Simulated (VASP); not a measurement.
Set up this calculation in VASP 6.6.1, as the native input.

| Property | Result |
| --- | --- |
| Task | single point |
| Functional | PBE |
| Potentials or basis | VASP PAW PBE potentials, release 64 (Si, Mo_sv) |
| Cutoff | 500 eV |
| k mesh | 5 × 5 × 2 |
| Occupations | gaussian, width 0.2 eV |
| Spin | no spin polarisation |
| Dipole correction | no |
| Further INCAR settings | ALGO = Normal; EDIFF = 1e-06; NBANDS = 38 |

The structure of Si4Mo3 lies in POSCAR:

```
Si4Mo3
1.0
    4.2316461471      0.0000000033      0.0000000000
   -2.1158230764      3.6647130616      0.0000000000
    0.0000000000      0.0000000000      7.3048084311
Si Mo
4 3
Direct
    0.3333333333      0.6666666667      0.0000000000
    0.0000000000      0.0000000000      0.1662245134
    0.0000000000      0.0000000000      0.8337754866
    0.0000000000      0.0000000000      0.5000000000
    0.6666666667      0.3333333333      0.3198573818
    0.6666666667      0.3333333333      0.6801426182
    0.3333333333      0.6666666667      0.5000000000
```

The cell was generated, and may not be a known phase.

One way to write it, as run:

INCAR

```
  PREC = Accurate
  ENCUT = 500
  EDIFF = 1E-6
  ISMEAR = 0
  SIGMA = 0.2
  LREAL = F
  LASPH = T
  NELM = 120
  ALGO = Normal
  ISIF = 2
  LWAVE = F
  LCHARG = T
  GGA = PE
  LELF = T
  LVHAR = T
  NBANDS = 38
  GGA_COMPAT = F
```

KPOINTS

```
regular mesh
0
Gamma
  5 5 2
```

Potentials or basis: VASP PAW PBE potentials, release 64 (Si, Mo_sv).

Command:

```console
$ cat potpaw_PBE.64/Si/POTCAR potpaw_PBE.64/Mo_sv/POTCAR > POTCAR
$ mpirun -np 1 vasp_std > vasp.out
```

It gave:

```yaml
Pressure: 0.1 GPa
Largest_force: 0.037 eV/Å
Band_gap_on_the_k_mesh: zero (bands 29 and 30 overlap by 0.39 eV)
```

Caveat: the k points lie up to 0.43 Å⁻¹ apart.

Run time: 50 s on 1 thread of Intel Xeon 8481C, on a shared host, peak memory 0.23 GiB.
